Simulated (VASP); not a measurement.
# Cr: single point with PBE

The system is Cr.

```
Cr
1.0
    -1.40953    1.40953    1.40953
     1.40953   -1.40953    1.40953
     1.40953    1.40953   -1.40953
Cr
1
Direct
  0.00000 0.00000 0.00000
```

This cell differs from its parent crystal: volume scaled by 0.97.

- Program: VASP 6.6.1
- Task: single point
- Functional: PBE
- Potentials or basis: VASP PAW PBE potentials, release 64 (Cr_pv)
- Cutoff: 520 eV
- k mesh: 20 × 20 × 20
- Occupations: gaussian, width 0.1 eV
- Spin: no spin polarisation

| Item | Value |
| --- | --- |
| Pressure | 8.2 GPa |
| Band gap on the k mesh | zero (band 6 reaches 13.97 eV, above the bottom of band 7 at 10.47 eV) |

Levels at points of the mesh, in eV from the Fermi level:
```
           k point  band 3  band 4  band 5  band 6  band 7  band 8  band 9  band 10
(0.00, 0.00, 0.00)  -42.70   -7.99   -0.97   -0.97   -0.97    1.17    1.17     7.11
(0.50, 0.00, 0.00)  -42.71   -4.61   -2.58    1.17    1.18    1.53    2.94     7.10
(0.50, 0.50, 0.50)  -43.39   -4.52   -4.52    2.53    2.53    2.53    7.10    10.87
```

Run time: 28 s on 1 thread of AMD EPYC 7R43 64-Core Processor (Zen 3), with other jobs on the host, peak memory 0.11 GiB.

Caveat: the run has no spin polarisation. Spin polarisation is off, so any magnetic state and its effect on volume and gap are missing.
